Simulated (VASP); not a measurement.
# Al16CN15 (a cell with a defect) in VASP: a series of runs

Al16CN15 (a cell with a defect) is run at these levels: PBE; tasks: single point.

Everything below comes from runs of VASP 6.6.1. Logs are shortened: lines on timing, memory, paths and dates and some standing lists are left out, and cuts for length are marked.

## (1) The cell of the first run

The cell holds a defect, 32 atoms: a = 6.260 Å, b = 6.260 Å, c = 10.035 Å, α = 90.00°, β = 90.00°, γ = 120.00°.

## (2) Single point, PBE

INCAR

```
SYSTEM = Al16CN15
ALGO = Normal
EDIFF = 1E-6
ENCUT = 520
GGA = PE
ISIF = 2
ISMEAR = 0
LASPH = .TRUE.
LCHARG = .FALSE.
LREAL = Auto
LWAVE = .FALSE.
NBANDS = 86
NELECT = 128.0
NELM = 80
PREC = Accurate
SIGMA = 0.01
```

KPOINTS

```
Automatic mesh
0
Gamma
  1 1 1
  0.25 0.25 0.25
```

POSCAR

```
Al16CN15
1.0
    6.2595139307      0.0000000618      0.0000000000
   -3.1297570188      5.4208980485      0.0000000000
    0.0000000000      0.0000000000     10.0348065100
Al N C
16 15 1
Direct
    0.3360430055      0.1655628782      0.2522310013
    0.1682380131      0.3337297131      0.4986096259
    0.3347948091      0.1665629281      0.7505476258
    0.1678232280      0.3336836733      1.0021220686
    0.3362618873      0.6685988182      0.2519859094
    0.1652245978      0.8325713779      0.5008843487
    0.3348532228      0.6666616025      0.7507386870
    0.1670249727      0.8333371451      0.9991097061
    0.8331105208      0.1653811204      0.2519239900
    0.6691397497      0.3363407791      0.5009242951
    0.8351162894      0.1669680212      0.7508288470
    0.6679998280      0.3344616310      0.9991118654
    0.8350357029      0.6665264847      0.2529078754
    0.6681584800      0.8337002084      0.5009624356
    0.8346326725      0.6667968355      0.7448145580
    0.6678790760      0.8336268824      0.9992001884
    0.3339008115      0.1675996114      0.4411837097
    0.1696396497      0.3321277958      0.1913263382
    0.3324845785      0.1687782016      0.9401575595
    0.1692845846      0.3322879813      0.6902278056
    0.3337981002      0.6697986016      0.4410717463
    0.1715454613      0.8330055110      0.1867599253
    0.3323658257      0.6663090870      0.9403026715
    0.1730450335      0.8340711295      0.6937931771
    0.8319865919      0.1679103774      0.4410293050
    0.6685765409      0.3299904272      0.1867782597
    0.8351862115      0.1692543043      0.9404058768
    0.6671580759      0.3282258337      0.6938044646
    0.6685211508      0.8330246718      0.1869654747
    0.8330798852      0.6682505708      0.9376761512
    0.6671758675      0.8346365192      0.6936999766
    0.8327957090      0.6684517559      0.4424962507
```

Potentials or basis: VASP PAW PBE potentials, release 64 (Al, N, C).

Run with:

```sh
$ cat potpaw_PBE.64/Al/POTCAR potpaw_PBE.64/N/POTCAR potpaw_PBE.64/C/POTCAR > POTCAR
$ mpirun -np 1 vasp_std > vasp.out
```

OUTCAR:

```text
SYSTEM = Al16CN15
   EDIFF = 1E-6
   ENCUT = 520
   GGA = PE
   ISIF = 2
   ISMEAR = 0
   LASPH = .TRUE.
   LREAL = Auto
   NELECT = 128.0
   NELM = 80
   PREC = Accurate

 ion  position               nearest neighbor table
   1  0.336  0.166  0.252-  17 1.90  18 1.91  26 1.92  22 1.92   2 3.07   6 3.08  10 3.08   4 3.10
                             5 3.11   9 3.11  12 3.11   8 3.11  13 3.13  13 3.13   9 3.15   5 3.15
   2  0.168  0.334  0.499-  17 1.89  21 1.91  25 1.91  20 1.92   5 3.07   9 3.07   1 3.07   7 3.11
                             3 3.11  11 3.11  10 3.13   6 3.13  14 3.13  14 3.13   6 3.13  10 3.13
   3  0.335  0.167  0.751-  28 1.89  24 1.89  20 1.89  19 1.90  12 3.08   8 3.08   6 3.09  10 3.09
                             4 3.11   2 3.11  11 3.13   7 3.13  15 3.13   7 3.13  11 3.13  15 3.13
   4  0.168  0.334  0.002-  19 1.89  18 1.90  27 1.91  23 1.91   9 3.09   5 3.10  11 3.10   7 3.10
                             1 3.10   3 3.11  12 3.13   8 3.13  16 3.13  16 3.13   8 3.13  12 3.13
   5  0.336  0.669  0.252-  21 1.90  22 1.90  29 1.92  18 1.92   2 3.07  14 3.08   6 3.09   4 3.10
                            16 3.11   9 3.11   1 3.11   8 3.12  13 3.13  13 3.13   1 3.15   9 3.15
   6  0.165  0.833  0.501-  21 1.89  32 1.89  17 1.91  24 1.94  15 3.03  13 3.07   1 3.08   5 3.09
                             3 3.09   7 3.10  10 3.11  14 3.11   2 3.13   2 3.13  14 3.14  10 3.15
   7  0.335  0.667  0.751-  24 1.87  31 1.89  23 1.90  20 1.91  16 3.08   8 3.08  14 3.09   6 3.10
                             4 3.10   2 3.11  11 3.13  15 3.13   3 3.13   3 3.13  11 3.13  15 3.13
   8  0.167  0.833  0.999-  22 1.88  23 1.90  19 1.91  30 1.91   3 3.08   7 3.08   1 3.11   5 3.12
                            13 3.12  12 3.12  15 3.12  16 3.13   4 3.13   4 3.13  16 3.13  12 3.14
   9  0.833  0.165  0.252-  25 1.90  26 1.90  29 1.92  18 1.92   2 3.07  14 3.08  10 3.09   4 3.09
                            16 3.11   5 3.11   1 3.11  12 3.12  13 3.13  13 3.13   1 3.15   5 3.15
  10  0.669  0.336  0.501-  32 1.89  25 1.89  17 1.91  28 1.94  15 3.03  13 3.07   1 3.08   9 3.09
                             3 3.09  11 3.10   6 3.11  14 3.12   2 3.13   2 3.13  14 3.14   6 3.15
  11  0.835  0.167  0.751-  28 1.87  31 1.89  27 1.90  20 1.91  16 3.08  12 3.08  14 3.09  10 3.10
                             4 3.10   2 3.11   7 3.13   3 3.13  15 3.13   3 3.13  15 3.13   7 3.13
[... 9 lines left out ...]
                            13 3.12  12 3.12   8 3.13  15 3.13   4 3.13   4 3.13   8 3.13  12 3.13
  17  0.334  0.168  0.441-   2 1.89   1 1.90   6 1.91  10 1.91
  18  0.170  0.332  0.191-   4 1.90   1 1.91   5 1.92   9 1.92
  19  0.332  0.169  0.940-   4 1.89   3 1.90   8 1.91  12 1.91
  20  0.169  0.332  0.690-   3 1.89  11 1.91   7 1.91   2 1.92
  21  0.334  0.670  0.441-   6 1.89   5 1.90  14 1.91   2 1.91
  22  0.172  0.833  0.187-   8 1.88   5 1.90   1 1.92  13 1.94
[... 8 lines left out ...]
  31  0.667  0.835  0.694-  15 1.89   7 1.89  11 1.89  14 1.93
  32  0.833  0.668  0.442-  14 1.88  10 1.89   6 1.89  13 1.90

  LATTYP: Found a hexagonal cell.
 ALAT       =     6.2595139307
 C/A-ratio  =     1.6031287127

  Lattice vectors:

 A1 = (   6.2595139307,   0.0000000618,   0.0000000000)
 A2 = (  -3.1297570188,   5.4208980485,   0.0000000000)
 A3 = (   0.0000000000,   0.0000000000,  10.0348065100)

Analysis of symmetry for initial positions (statically):
=====================================================================
 Subroutine PRICEL returns:
 Original cell was already a primitive cell.

 Routine SETGRP: Setting up the symmetry group for a
 hexagonal supercell.

 Subroutine GETGRP returns: Found  1 space group operations
 (whereof  1 operations were pure point group operations)
 out of a pool of 24 trial point group operations.

The static configuration has the point symmetry C_1 .

Analysis of symmetry for dynamics (positions and initial velocities):
=====================================================================
 Subroutine PRICEL returns:
[... 45 lines left out ...]
   PSTRESS=    0.0 pullay stress
   NELECT =     128.0000    total number of electrons
   NUPDOWN=      -1.0000    fix difference up-down
   EMIN   =  10.00;   EMAX   =-10.00  energy-range for DOS
   EFERMI =   0.00;   METHOD = LEGACY
   ISMEAR =     0;   SIGMA  =   0.01  broadening in eV -4-tet -1-fermi 0-gaus
   EFERMI_NEDOS =   21; number of points for ismear=-14 and -15
   IALGO  =     38    algorithm
   IMIX   =      4    mixing-type and parameters
     AMIX     =   0.40;   BMIX     =  1.00
     AMIX_MAG =   1.60;   BMIX_MAG =  1.00
  volume/ion in A,a.u.               =      10.64        71.81
  Fermi-wavevector in a.u.,A,eV,Ry     =   1.181511  2.232733 18.993310  1.395969
  Thomas-Fermi vector in A             =   2.317783
   LORBIT       =      0    0 simple, 1 ext, 2 COOP (PROOUT), +10 PAW based schemes
   GGA     = PE    functional components
   LHFCALC =     F    Hartree Fock is set to
   AEXX    =    0.0000 exact exchange contribution
   IVDW    =     0    specifies the selected vdW correction
   LEPSILON=     F    determine dielectric tensor
   LRPA    =     F    only Hartree local field effects (RPA)
 non-spin polarized calculation
 Gauss-broadening in eV      SIGMA  =   0.01
  energy-cutoff  :      520.00
  volume of cell :      340.50
 maximum number of plane-waves:      9148
 NGX is ok and might be reduce to    48

 number of electron     127.9999998 magnetization

 Free energy of the ion-electron system (eV)
  ---------------------------------------------------
  ext. energy  EPLUGINS =         0.00000000
  ---------------------------------------------------
  free energy    TOTEN  =      -230.74863947 eV

  energy without entropy =     -230.74863947  energy(sigma->0) =     -230.74863947

 E-fermi :   6.6100     XC(G=0): -10.8920

 val. band max:        6.5528445782   @ k =   0.2500   0.5000   0.2500
 cond. band min:      11.2269354418   @ k =   0.2500   0.5000   0.2500
 fundamental gap:      4.6740908635
 Fermi energy:         6.6099763230

 k-point     1 :       0.2500    0.2500    0.2500
  band No.  band energies     occupation
      1      -8.6374      2.00000
      2      -8.1472      2.00000
      3      -8.0498      2.00000
      4      -7.9573      2.00000
      5      -7.6434      2.00000
      6      -7.5432      2.00000
[... 463 lines left out ...]
     75      13.0127      0.00000
     76      13.0826      0.00000
 [bands above 76 left out]

------------------------ aborting loop because EDIFF is reached ----------------------------------------

  FORCE on cell =-STRESS in cart. coord.  units (eV):
  Direction    XX          YY          ZZ          XY          YZ          ZX
  --------------------------------------------------------------------------------------
  -------------------------------------------------------------------------------------
  Total       11.5100271      9.4832543     19.8807194     -1.7967542      0.0167160     -0.0836434
  in kB       54.1584307     44.6218042     93.5452680     -8.4543144      0.0786544     -0.3935695
  external PRESSURE =      64.1085010 kB  Pullay stress =       0.0000000 kB

 VOLUME and BASIS-vectors are now :
 -----------------------------------------------------------------------------
  energy-cutoff  :      520.00
  volume of cell :      340.50
      direct lattice vectors                 reciprocal lattice vectors
     6.259513931  0.000000062  0.000000000     0.159756813  0.092235641  0.000000000
    -3.129757019  5.420898048  0.000000000    -0.000000002  0.184471279  0.000000000
     0.000000000  0.000000000 10.034806510     0.000000000  0.000000000  0.099653142

 POSITION                                       TOTAL-FORCE (eV/Angst)
 -----------------------------------------------------------------------------------
      1.58529      0.89750      2.53109         0.108844     -0.063296     -0.026372
      0.00860      1.80911      5.00345        -0.167757      0.082639      0.000335
      1.57435      0.90292      7.53160         0.105493     -0.064229      0.020355
      0.00614      1.80887      0.02129        -0.094910      0.059886      0.005793
      0.01228      3.62441      2.52863         0.085022     -0.066900      0.013854
     -1.57152      4.51328      5.02628        -0.107054      0.071231     -0.002822
[... 24 lines left out ...]
      1.56399      4.52448      6.96115        -0.186639      0.105522      0.031764
      3.12080      3.62361      4.44036         0.196432     -0.088900     -0.000335
 -----------------------------------------------------------------------------------
    total drift:                                0.018179     -0.003807      0.006367

  FREE ENERGIE OF THE ION-ELECTRON SYSTEM (eV)
  ---------------------------------------------------
  free  energy   TOTEN  =      -230.7486394672 eV

  energy  without entropy=     -230.7486394672  energy(sigma->0) =     -230.74863947
```

It took 5.3 min on 1 thread of Intel Xeon Platinum 8488C (Sapphire Rapids), shared host; peak memory 0.47 GiB.

What came out:

| Property | Result |
| --- | --- |
| Free energy | -230.7486 eV |
| Largest force | 0.249 eV/Å |

Forces on the atoms (eV/Å):
```
Al   0.109 -0.063 -0.026
Al  -0.168  0.083  0.000
Al   0.105 -0.064  0.020
Al  -0.095  0.060  0.006
Al   0.085 -0.067  0.014
Al  -0.107  0.071 -0.003
Al   0.116 -0.067  0.008
Al  -0.103  0.062  0.000
Al   0.099 -0.043  0.018
Al  -0.127  0.030 -0.004
Al   0.107 -0.079  0.004
Al  -0.104  0.054  0.005
Al   0.099 -0.058 -0.024
Al  -0.095  0.051  0.006
Al   0.111 -0.068  0.013
Al  -0.094  0.057  0.004
N    0.220 -0.118  0.002
N   -0.164  0.090 -0.001
N    0.155 -0.083 -0.003
N   -0.162  0.101  0.003
N    0.163 -0.109  0.000
N   -0.169  0.106  0.024
N    0.168 -0.087 -0.010
N   -0.174  0.118 -0.022
N    0.181 -0.083  0.001
N   -0.180  0.095  0.018
N    0.164 -0.108 -0.020
N   -0.174  0.108 -0.019
N   -0.152  0.092 -0.037
N    0.176 -0.094 -0.007
N   -0.187  0.106  0.032
C    0.196 -0.089  0.000
```

Caveat: the k points lie up to 0.58 Å⁻¹ apart; the cell carries a net charge on a neutralising background, which shifts energy and pressure; the cell is charged against a uniform background, so pressure and absolute levels hang on convention.

## (3) Single point, PBE

INCAR

```
ALGO = Normal
EDIFF = 1E-6
ENCUT = 520
GGA = PE
ISIF = 2
ISMEAR = 0
LASPH = True
LCHARG = False
LREAL = Auto
LWAVE = False
NBANDS = 86
NELECT = 126.0
NELM = 100
PREC = Accurate
SIGMA = 0.01
```

KPOINTS is that of step 2.

POSCAR

```
Al16CN15
1.0
    6.2595139307      0.0000000618      0.0000000000
   -3.1297570188      5.4208980485      0.0000000000
    0.0000000000      0.0000000000     10.0348065100
Al N C
16 15 1
Direct
    0.3324607873      0.1648601114      0.2518829417
    0.1671754685      0.3339863365      0.5006513523
    0.3338827658      0.1700991309      0.7500726683
    0.1678799319      0.3325600827      1.0012097469
    0.3345091158      0.6615182322      0.2526965447
    0.1813708639      0.8422505280      0.5002379111
    0.3324377671      0.6645124050      0.7507599008
    0.1692880535      0.8339466363      0.9978448822
    0.8375340884      0.1641965012      0.2521244032
    0.6587906947      0.3193964357      0.4968206992
    0.8383290208      0.1688078464      0.7500286456
    0.6656531446      0.3297078395      0.9985506229
    0.8350415506      0.6581944202      0.2337380252
    0.6588636587      0.8404422405      0.5024296108
    0.8364082992      0.6693715212      0.7499733457
    0.6673453287      0.8317568974      0.9982910672
    0.3313281261      0.1685517428      0.4399977456
    0.1692674506      0.3300753398      0.1906435351
    0.3329325995      0.1678737506      0.9397338114
    0.1692114214      0.3335097086      0.6904433200
    0.3320987629      0.6680080763      0.4405934551
    0.1715886922      0.8295958284      0.1911401901
    0.3338887099      0.6670183050      0.9411446581
    0.1715867940      0.8351607949      0.6914920074
    0.8328959652      0.1677091741      0.4402307921
    0.6658649828      0.3234591586      0.1901064067
    0.8328629141      0.1666296574      0.9408953259
    0.6715612045      0.3356578747      0.6900248242
    0.6711117364      0.8290880569      0.1925255076
    0.8334685268      0.6662074304      0.9416199865
    0.6683379045      0.8333086840      0.6934349476
    0.8327488507      0.6707677454      0.4566680010
```

Potentials or basis: VASP PAW PBE potentials, release 64 (Al, N, C).

Run with:

```sh
$ cat potpaw_PBE.64/Al/POTCAR potpaw_PBE.64/N/POTCAR potpaw_PBE.64/C/POTCAR > POTCAR
$ mpirun -np 1 vasp_std > vasp.out
```

Run time: 5.5 min. Hardware: 1 thread of Intel Xeon Platinum 8488C (Sapphire Rapids), shared host; peak memory 0.48 GiB.

It converged, with:

| Item | Value |
| --- | --- |
| Free energy | -243.1983 eV |
| Largest force | 0.273 eV/Å |

Forces in eV/Å, atoms in the order of the input:
```
Al   0.067 -0.132  0.004
Al  -0.197  0.095  0.004
Al   0.165  0.000 -0.072
Al  -0.202  0.086 -0.004
Al   0.133 -0.027  0.004
Al  -0.094  0.024 -0.037
Al   0.183 -0.095  0.037
Al  -0.083  0.009  0.065
Al   0.130 -0.081  0.036
Al  -0.045  0.075  0.108
Al   0.057  0.010  0.065
Al  -0.059  0.103 -0.089
Al   0.145 -0.001 -0.020
Al  -0.128  0.151 -0.067
Al   0.123 -0.131  0.012
Al  -0.097  0.141  0.025
N    0.205 -0.102 -0.072
N   -0.156  0.085 -0.015
N    0.197 -0.140  0.042
N   -0.149  0.094 -0.015
N    0.200 -0.113  0.043
N   -0.200  0.115 -0.027
N    0.097 -0.115 -0.022
N   -0.226  0.044  0.075
N    0.189 -0.115  0.006
N   -0.116  0.139  0.056
N    0.224 -0.100 -0.074
N   -0.223  0.037 -0.012
N   -0.273  0.018 -0.002
N    0.188 -0.109  0.004
N   -0.182  0.122 -0.049
C    0.129 -0.087 -0.009
```

Levels at points of the mesh, in eV from the Fermi level:
```csv
k point,band 60,band 61,band 62,band 63,band 64,band 65,band 66,band 67
"(0.25, 0.25, 0.25)",-0.91,-0.71,-0.48,-0.12,0.07,5.34,5.77,5.98
```

Caveat: the k points lie up to 0.58 Å⁻¹ apart; the cell carries a net charge on a neutralising background, which shifts energy and pressure; the cell is charged against a uniform background, so pressure and absolute levels hang on convention.

## (4) Single point, PBE

INCAR

```
SYSTEM = Al16CN15
PREC     = Accurate       ! precision mode
ENCUT    = 520            ! plane-wave cutoff, eV
EDIFF    = 1E-7           ! SCF threshold, eV
ISMEAR   = 0              ! smearing method
SIGMA    = 0.01           ! smearing width, eV
LREAL    = Auto         
LASPH    = .TRUE.         ! aspherical terms in the spheres
NELM     = 60             ! most SCF steps
ALGO     = Normal         ! electronic algorithm
ISIF     = 2              ! what is computed and relaxed
LWAVE    = .FALSE.        ! write WAVECAR
LCHARG   = .FALSE.        ! write CHGCAR
GGA      = PE             ! functional
NBANDS   = 86             ! bands
NELECT   = 128.0
```

KPOINTS is that of step 3.

POSCAR

```
Al16CN15
1.0
    6.2595139326      0.0000000578      0.0000000000
   -3.1297570163      5.4208980521      0.0000000000
    0.0000000000      0.0000000000     10.0348065068
Al N C
16 15 1
Direct
    0.3360430055      0.1655628782      0.2522310013
    0.1682380131      0.3337297131      0.4986096259
    0.3347948091      0.1665629281      0.7505476258
    0.1678232280      0.3336836733      1.0021220686
    0.3362618873      0.6685988182      0.2519859094
    0.1652245978      0.8325713779      0.5008843487
    0.3348532228      0.6666616025      0.7507386870
    0.1670249727      0.8333371451      0.9991097061
    0.8331105208      0.1653811204      0.2519239900
    0.6691397497      0.3363407791      0.5009242951
    0.8351162894      0.1669680212      0.7508288470
    0.6679998280      0.3344616310      0.9991118654
    0.8350357029      0.6665264847      0.2529078754
    0.6681584800      0.8337002084      0.5009624356
    0.8346326725      0.6667968355      0.7448145580
    0.6678790760      0.8336268824      0.9992001884
    0.3339008115      0.1675996114      0.4411837097
    0.1696396497      0.3321277958      0.1913263382
    0.3324845785      0.1687782016      0.9401575595
    0.1692845846      0.3322879813      0.6902278056
    0.3337981002      0.6697986016      0.4410717463
    0.1715454613      0.8330055110      0.1867599253
    0.3323658257      0.6663090870      0.9403026715
    0.1730450335      0.8340711295      0.6937931771
    0.8319865919      0.1679103774      0.4410293050
    0.6685765409      0.3299904272      0.1867782597
    0.8351862115      0.1692543043      0.9404058768
    0.6671580759      0.3282258337      0.6938044646
    0.6685211508      0.8330246718      0.1869654747
    0.8330798852      0.6682505708      0.9376761512
    0.6671758675      0.8346365192      0.6936999766
    0.8327957090      0.6684517559      0.4424962507
```

Run with:

```sh
$ cat potpaw_PBE.64/Al/POTCAR potpaw_PBE.64/N/POTCAR potpaw_PBE.64/C/POTCAR > POTCAR
$ mpirun -np 1 vasp_std > vasp.out
```

Wall time 5.5 min (1 thread of Intel Xeon Platinum 8488C (Sapphire Rapids), shared host); peak memory 0.47 GiB.

Results (log left out):

- Free energy: -230.7486 eV
- Largest force: 0.249 eV/Å

Forces on the atoms (eV/Å):
```
Al   0.109 -0.063 -0.026
Al  -0.168  0.083  0.000
Al   0.106 -0.064  0.020
Al  -0.095  0.060  0.006
Al   0.085 -0.067  0.014
Al  -0.107  0.071 -0.004
Al   0.116 -0.067  0.007
Al  -0.103  0.062  0.001
Al   0.099 -0.043  0.019
Al  -0.127  0.031 -0.005
Al   0.107 -0.079  0.003
Al  -0.104  0.054  0.006
Al   0.098 -0.058 -0.023
Al  -0.095  0.051  0.005
Al   0.111 -0.068  0.013
Al  -0.094  0.057  0.005
N    0.220 -0.118  0.002
N   -0.164  0.090 -0.002
N    0.156 -0.083 -0.003
N   -0.162  0.101  0.003
N    0.163 -0.109  0.000
N   -0.169  0.106  0.023
N    0.168 -0.088 -0.010
N   -0.174  0.118 -0.021
N    0.181 -0.083  0.001
N   -0.180  0.095  0.018
N    0.164 -0.108 -0.020
N   -0.174  0.108 -0.019
N   -0.153  0.092 -0.037
N    0.176 -0.094 -0.007
N   -0.187  0.106  0.032
C    0.196 -0.089  0.000
```

Levels at points of the mesh, in eV from the Fermi level:
```tsv
k point	band 60	band 61	band 62	band 63	band 64	band 65	band 66	band 67	band 68	band 69
(0.25, 0.25, 0.25)	-1.43	-1.21	-0.53	-0.10	-0.06	4.68	5.30	5.40	5.44	5.64
```

Caveat: the k points lie up to 0.58 Å⁻¹ apart; the cell carries a net charge on a neutralising background, which shifts energy and pressure; the cell is charged against a uniform background, so pressure and absolute levels hang on convention.
